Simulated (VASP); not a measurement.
# HfV2N3 (P4mm) in VASP: single point with PBE

Aim: the single point of HfV2N3 with PBE.

All numbers are computed with VASP 6.6.1; they aren't measurements. Logs are shortened: lines on timing, memory, paths and dates and some standing lists are left out, and cuts for length are marked.

## (1) The cell of the first run

It takes space group P4mm (No. 99, tetragonal). The conventional cell has a = 3.981 Å, b = 3.981 Å, c = 4.891 Å, α = 90.00°, β = 90.00°, γ = 90.00°. Within 3.2 Å of Hf (site symmetry 4mm) lie 4 V at 2.37 Å and 8 N at 2.85 to 3.12 Å. Within 2.1 Å of V (site symmetry 2mm) lie 1 N at 1.56 Å. N (site symmetry 2mm) has 1 V at 1.56 Å and 2 N at 2.11 Å within 2.2 Å. Within 2.8 Å of N (site symmetry 4mm) lie 4 N at 2.11 Å.

The cell was generated, and may not be a known phase.

## (2) Single point, PBE, collinear spin, antiferromagnetic start

File INCAR:

```
SYSTEM = HfV2N3
ALGO     = Normal         ! electronic algorithm
EDIFF    = 1E-6           ! SCF threshold, eV
ENCUT    = 520            ! plane-wave cutoff, eV
GGA      = PE             ! functional
ISIF     = 2              ! what is computed and relaxed
ISMEAR   = 0              ! smearing method
ISPIN    = 2              ! spin polarisation
LASPH    = .True.         ! aspherical terms in the spheres
LCHARG   = .False.        ! write CHGCAR
LMAXMIX  = 4              ! l up to which the mixer works
LORBIT   = 11             ! projections on sites
LREAL    = .False.        ! projectors in reciprocal space
LWAVE    = .False.        ! write WAVECAR
MAGMOM   = 0 2 -2 0 0 0   ! initial moments
NBANDS   = 38             ! bands
NELM     = 150            ! most SCF steps
PREC     = Accurate       ! precision mode
SIGMA    = 0.1            ! smearing width, eV
```

File KPOINTS:

```
k-points
0
Gamma
  4 4 4
  0 0 0
```

File POSCAR:

```
HfV2N3
1.0
    3.9813143000      0.0000000000      0.0000000000
    0.0000000000      3.9813143000      0.0000000000
    0.0000000000      0.0000000000      4.8907780300
Hf V N
1 2 3
Direct
    0.0000000000      0.0000000000      0.8034490700
    0.5000000000      0.0000000000      0.5391989900
    0.0000000000      0.5000000000      0.5391989900
    0.5000000000      0.0000000000      0.2198592100
    0.0000000000      0.5000000000      0.2198592100
    0.5000000000      0.5000000000      0.0768720000
```

Potentials or basis: VASP PAW PBE potentials, release 64 (Hf_pv, V_sv, N).

Command:

```
$ cat potpaw_PBE.64/Hf_pv/POTCAR potpaw_PBE.64/V_sv/POTCAR potpaw_PBE.64/N/POTCAR > POTCAR
$ mpirun -np 1 vasp_std > vasp.out
```

OUTCAR:

```text
SYSTEM = HfV2N3
   EDIFF = 1E-6
   ENCUT = 520
   GGA = PE
   ISIF = 2
   ISMEAR = 0
   ISPIN = 2
   LASPH = .True.
   LORBIT = 11
   LREAL = .False.
   NELM = 150
   PREC = Accurate

 ion  position               nearest neighbor table
   1  0.000  0.000  0.803-   2 2.37   3 2.37   3 2.37   2 2.37
   2  0.500  0.000  0.539-   4 1.56   1 2.37   1 2.37   3 2.82   3 2.82   3 2.82   3 2.82
   3  0.000  0.500  0.539-   5 1.56   1 2.37   1 2.37   2 2.82   2 2.82   2 2.82   2 2.82
   4  0.500  0.000  0.220-   2 1.56
   5  0.000  0.500  0.220-   3 1.56
   6  0.500  0.500  0.077-

  LATTYP: Found a simple tetragonal cell.
 ALAT       =     3.9813143000
 C/A-ratio  =     1.2284330403

  Lattice vectors:

 A1 = (   3.9813143000,   0.0000000000,   0.0000000000)
 A2 = (   0.0000000000,   3.9813143000,   0.0000000000)
 A3 = (   0.0000000000,   0.0000000000,   4.8907780300)

Analysis of symmetry for initial positions (statically):
=====================================================================
 Subroutine PRICEL returns:
 Original cell was already a primitive cell.

 Routine SETGRP: Setting up the symmetry group for a
 simple tetragonal supercell.

 Subroutine GETGRP returns: Found  8 space group operations
 (whereof  8 operations were pure point group operations)
 out of a pool of 16 trial point group operations.

The static configuration has the point symmetry C_4v.

Analysis of symmetry for dynamics (positions and initial velocities):
=====================================================================
 Subroutine PRICEL returns:
 Original cell was already a primitive cell.

 Routine SETGRP: Setting up the symmetry group for a
 simple tetragonal supercell.

 Subroutine GETGRP returns: Found  8 space group operations
 (whereof  8 operations were pure point group operations)
 out of a pool of 16 trial point group operations.

The dynamic configuration has the point symmetry C_4v.

Analysis of structural, dynamic, and magnetic symmetry:
=====================================================================
 Subroutine PRICEL returns:
 Original cell was already a primitive cell.

 Routine SETGRP: Setting up the symmetry group for a
 simple tetragonal supercell.

 Subroutine GETGRP returns: Found  8 space group operations
 (whereof  8 operations were pure point group operations)
 out of a pool of 16 trial point group operations.

The overall configuration has the point symmetry C_4v.

 Subroutine INISYM returns: Found  8 space group operations
 (whereof  8 operations are pure point group operations),
 and found     1 'primitive' translations

----------------------------------------------------------------------------------------

                                     Primitive cell

  volume of cell :      77.5231

  direct lattice vectors                    reciprocal lattice vectors
     3.981314300  0.000000000  0.000000000     0.251173337  0.000000000  0.000000000
     0.000000000  3.981314300  0.000000000     0.000000000  0.251173337  0.000000000
     0.000000000  0.000000000  4.890778030     0.000000000  0.000000000  0.204466446

  length of vectors
     3.981314300  3.981314300  4.890778030     0.251173337  0.251173337  0.204466446

  position of ions in fractional coordinates (direct lattice)
     0.000000000  0.000000000  0.803449070
     0.500000000  0.000000000  0.539198990
     0.000000000  0.500000000  0.539198990
     0.500000000  0.000000000  0.219859210
     0.000000000  0.500000000  0.219859210
     0.500000000  0.500000000  0.076872000

  ion indices of the primitive-cell ions
   primitive index   ion index
                 1           1
                 2           2
                 3           3
                 4           4
                 5           5
                 6           6

----------------------------------------------------------------------------------------

 KPOINTS: k-points

Automatic generation of k-mesh.
 Grid dimensions read from file:
 generate k-points for:    4    4    4
[... 25 lines left out ...]
  0.500000  0.250000  0.000000      4.000000
  0.500000  0.500000  0.000000      1.000000
[... 10 lines left out ...]
  0.500000  0.250000  0.500000      4.000000
  0.500000  0.500000  0.500000      1.000000
   k-points           NKPTS =     18   k-points in BZ     NKDIM =     18   number of bands    NBANDS=     38
   number of dos      NEDOS =    301   number of ions     NIONS =      6
   total plane-waves  NPLWV =  32400
   dimension x,y,z NGX =    30 NGY =   30 NGZ =   36
   dimension x,y,z NGXF=    60 NGYF=   60 NGZF=   72
   ions per type =               1   2   3
   NGX,Y,Z   is equivalent  to a cutoff of  12.53, 12.53, 12.24 a.u.
   NGXF,Y,Z  is equivalent  to a cutoff of  25.05, 25.05, 24.47 a.u.
 SYSTEM =  HfV2N3
   PREC   = accura    normal or accurate (medium, high low for compatibility)
   ISTART =      0    job   : 0-new  1-cont  2-samecut
   ICHARG =      2    charge: 1-file 2-atom 10-const
   ISPIN  =      2    spin polarized calculation?
   LNONCOLLINEAR =      F non collinear calculations
   LSORBIT =      F    spin-orbit coupling
   LASPH  =      T    aspherical Exc in radial PAW
   ENCUT  =  520.0 eV  38.22 Ry    6.18 a.u.   7.40  7.40  9.09*2*pi/ulx,y,z
   NELM   =    150;   NELMIN=  2; NELMDL= -5     # of ELM steps
   EDIFF  = 0.1E-05   stopping-criterion for ELM
   LREAL  =      F    real-space projection
   EDIFFG = 0.1E-04   stopping-criterion for IOM
   NSW    =      0    number of steps for IOM
   IBRION =     -1    ionic relax: 0-MD 1-quasi-New 2-CG
   NFREE  =      0    steps in history (QN), initial steepest desc. (CG)
   ISIF   =      2    stress and relaxation
   ISYM   =      2    0-nonsym 1-usesym 2-fastsym
   POTIM  = 0.5000    time-step for ionic-motion
   TEBEG  =    0.0;   TEEND  =   0.0 temperature during run
   PSTRESS=    0.0 pullay stress
   NELECT =      51.0000    total number of electrons
   NUPDOWN=      -1.0000    fix difference up-down
   EMIN   =  10.00;   EMAX   =-10.00  energy-range for DOS
   EFERMI =   0.00;   METHOD = LEGACY
   ISMEAR =     0;   SIGMA  =   0.10  broadening in eV -4-tet -1-fermi 0-gaus
   EFERMI_NEDOS =   21; number of points for ismear=-14 and -15
   IALGO  =     38    algorithm
   IMIX   =      4    mixing-type and parameters
     AMIX     =   0.40;   BMIX     =  1.00
     AMIX_MAG =   1.60;   BMIX_MAG =  1.00
  volume/ion in A,a.u.               =      12.92        87.19
  Fermi-wavevector in a.u.,A,eV,Ry     =   1.423818  2.690627 27.582530  2.027259
  Thomas-Fermi vector in A             =   2.544375
   LORBIT       =     11    0 simple, 1 ext, 2 COOP (PROOUT), +10 PAW based schemes
   GGA     = PE    functional components
   LHFCALC =     F    Hartree Fock is set to
   AEXX    =    0.0000 exact exchange contribution
   IVDW    =     0    specifies the selected vdW correction
   LEPSILON=     F    determine dielectric tensor
   LRPA    =     F    only Hartree local field effects (RPA)
 spin polarized calculation
 Gauss-broadening in eV      SIGMA  =   0.10
  energy-cutoff  :      520.00
  volume of cell :       77.52
 maximum number of plane-waves:      2146
 NGX is ok and might be reduce to    30

 number of electron      50.9999995 magnetization      -0.0000000

 number of electron      50.9999995 magnetization       0.0000000

 Free energy of the ion-electron system (eV)
  ---------------------------------------------------
  ext. energy  EPLUGINS =         0.00000000
  ---------------------------------------------------
  free energy    TOTEN  =       -40.43780546 eV

  energy without entropy =      -40.40330127  energy(sigma->0) =      -40.42055337

 E-fermi :   5.7900     XC(G=0): -11.5240

 val. band max:        5.7755997888   @ k =   0.5000   0.0000   0.0000
 cond. band min:       5.7976697022   @ k =   0.5000   0.0000   0.0000
 fundamental gap:      0.0220699134
 Fermi energy:         5.7900317167

 spin component 1

 k-point     1 :       0.0000    0.0000    0.0000
  band No.  band energies     occupation
      1     -57.6661      1.00000
      2     -57.5981      1.00000
      3     -32.0815      1.00000
      4     -32.0060      1.00000
      5     -31.7224      1.00000
      6     -31.7220      1.00000
[... 709 lines left out ...]
     36      10.8221      0.00000
     37      10.8227      0.00000
 Fermi energy:         5.7900317167

 spin component 2

 k-point     1 :       0.0000    0.0000    0.0000
  band No.  band energies     occupation
      1     -57.6661      1.00000
      2     -57.5981      1.00000
      3     -32.0815      1.00000
      4     -32.0060      1.00000
      5     -31.7224      1.00000
      6     -31.7220      1.00000
[... 709 lines left out ...]
     36      10.8221      0.00000
     37      10.8227      0.00000
 [bands above 37 left out]

------------------------ aborting loop because EDIFF is reached ----------------------------------------

  FORCE on cell =-STRESS in cart. coord.  units (eV):
  Direction    XX          YY          ZZ          XY          YZ          ZX
  --------------------------------------------------------------------------------------
  -------------------------------------------------------------------------------------
  Total        8.5006952      8.5006952     20.5716597      0.0000000      0.0000000      0.0000000
  in kB      175.6847835    175.6847835    425.1567061      0.0000000      0.0000000      0.0000000
  external PRESSURE =     258.8420910 kB  Pullay stress =       0.0000000 kB

 VOLUME and BASIS-vectors are now :
 -----------------------------------------------------------------------------
  energy-cutoff  :      520.00
  volume of cell :       77.52
      direct lattice vectors                 reciprocal lattice vectors
     3.981314300  0.000000000  0.000000000     0.251173337  0.000000000  0.000000000
     0.000000000  3.981314300  0.000000000     0.000000000  0.251173337  0.000000000
     0.000000000  0.000000000  4.890778030     0.000000000  0.000000000  0.204466446

 POSITION                                       TOTAL-FORCE (eV/Angst)
 -----------------------------------------------------------------------------------
      0.00000      0.00000      3.92949         0.000000     -0.000000     10.331696
      1.99066      0.00000      2.63710         0.000000     -0.000000      1.083517
      0.00000      1.99066      2.63710         0.000000      0.000000      1.083517
      1.99066      0.00000      1.07528         0.000000     -0.000000     -6.238558
      0.00000      1.99066      1.07528        -0.000000      0.000000     -6.238558
      1.99066      1.99066      0.37596         0.000000     -0.000000     -0.021613
 -----------------------------------------------------------------------------------
    total drift:                                0.000000      0.000000     -0.002365

  FREE ENERGIE OF THE ION-ELECTRON SYSTEM (eV)
  ---------------------------------------------------
  free  energy   TOTEN  =       -40.4378054623 eV

  energy  without entropy=      -40.4033012748  energy(sigma->0) =      -40.42055337

 total charge

# of ion       s       p       d       tot
------------------------------------------
    1        0.480   6.346   1.874   8.700
    2        2.432   6.257   3.679  12.367
    3        2.432   6.257   3.679  12.367
    4        1.354   2.296   0.000   3.650
    5        1.354   2.296   0.000   3.650
    6        1.419   1.863   0.000   3.282
--------------------------------------------------
tot          9.472  25.315   9.231  44.017

 magnetization (x)

# of ion       s       p       d       tot
------------------------------------------
    1        0.000   0.000   0.000   0.000
    2       -0.000  -0.000  -0.001  -0.001
    3        0.000   0.000   0.001   0.001
    4       -0.000   0.000   0.000   0.000
    5        0.000  -0.000   0.000  -0.000
    6        0.000   0.000   0.000   0.000
--------------------------------------------------
tot          0.000   0.000   0.000   0.000
```

Wall time 1.9 min (1 thread of Intel Xeon Platinum 8375C at 2.90GHz (Ice Lake), shared host); peak memory 0.25 GiB.

Results:

| Property | Result |
| --- | --- |
| Free energy | -40.4378 eV |
| Pressure | 25.9 GPa |
| Largest force | 10.332 eV/Å |
| Net moment | 0.00 μB per cell |
| Valence electrons inside the program's atomic spheres | Hf 8.70; V 12.37; N 3.65, 3.28 (each value once) |

Forces in eV/Å, atoms in the order of the input:
```
Hf   0.000  0.000 10.332
V    0.000  0.000  1.084
V    0.000  0.000  1.084
N    0.000  0.000 -6.239
N    0.000  0.000 -6.239
N    0.000  0.000 -0.022
```

Levels at points of the mesh, in eV from the Fermi level:
Spin up:
```csv
k point,band 22,band 23,band 24,band 25,band 26,band 27,band 28,band 29
"(0.00, 0.00, 0.00)",-2.44,-1.97,-1.49,-0.35,-0.35,-0.21,1.05,1.48
"(0.50, 0.00, 0.00)",-1.32,-1.21,-0.81,-0.54,-0.44,-0.01,0.01,0.31
"(0.50, 0.50, 0.00)",-1.55,-1.01,-0.73,0.09,0.09,0.35,0.93,0.96
"(0.00, 0.00, 0.50)",-2.16,-1.93,-0.20,-0.20,0.21,1.05,1.06,1.06
"(0.50, 0.00, 0.50)",-1.40,-1.10,-0.68,-0.36,0.32,0.46,0.51,0.96
"(0.50, 0.50, 0.50)",-1.83,-1.61,0.36,0.46,0.46,0.73,0.73,1.03
```
Spin down:
```
           k point  band 22  band 23  band 24  band 25  band 26  band 27  band 28  band 29
(0.00, 0.00, 0.00)    -2.44    -1.97    -1.49    -0.35    -0.35    -0.21     1.05     1.48
(0.50, 0.00, 0.00)    -1.32    -1.21    -0.81    -0.54    -0.44    -0.01     0.01     0.31
(0.50, 0.50, 0.00)    -1.55    -1.01    -0.73     0.09     0.09     0.35     0.93     0.96
(0.00, 0.00, 0.50)    -2.16    -1.93    -0.20    -0.20     0.21     1.05     1.06     1.06
(0.50, 0.00, 0.50)    -1.40    -1.10    -0.68    -0.36     0.32     0.46     0.51     0.96
(0.50, 0.50, 0.50)    -1.83    -1.61     0.36     0.46     0.46     0.73     0.73     1.03
```

Caveat: the k points lie up to 0.39 Å⁻¹ apart; the moments typed at the start vanished in this run; spin-orbit coupling is left out, which moves the levels of the heavy elements; forces of over 1 eV/Å act on the atoms, so gaps and moduli don't describe the material at rest. With open d or f shells a metallic result of PBE can be an artefact of self-interaction; +U or a hybrid may open a gap.
